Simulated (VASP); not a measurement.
A run of VASP 6.6.1:

Contents of INCAR:

```
PREC = Accurate
ENCUT = 520
EDIFF = 1E-6
ISMEAR = 0
SIGMA = 0.15
LREAL = F
LASPH = T
NELM = 80
ALGO = Fast
ISIF = 2
LWAVE = F
LCHARG = F
NBANDS = 16
```

The input KPOINTS:

```
regular mesh
0
Gamma
  18 18 10
```

POSCAR

```
Ir
1.0
    2.7323000000      0.0000000000      0.0000000000
   -1.3661500000      2.3662412107      0.0000000000
    0.0000000000      0.0000000000      4.5032000000
Ir
2
Direct
    0.6666666667      0.3333333333      0.7500000000
    0.3333333333      0.6666666667      0.2500000000
```

Potentials or basis: VASP PAW LDA potentials, release 64 (Ir).

Command:

```sh
$ cat potpaw_LDA.64/Ir/POTCAR > POTCAR
$ mpirun -np 1 vasp_std > vasp.out
```

Hardware: 1 thread of Intel(R) Xeon(R) 6975P-C (Granite Rapids), with other jobs on the host.

How long does it take, and how much memory?

It took 54 s on 1 thread of Intel(R) Xeon(R) 6975P-C (Granite Rapids), on a shared host, peak memory 0.2 GiB. Counts: scf iterations 16, k points 222.
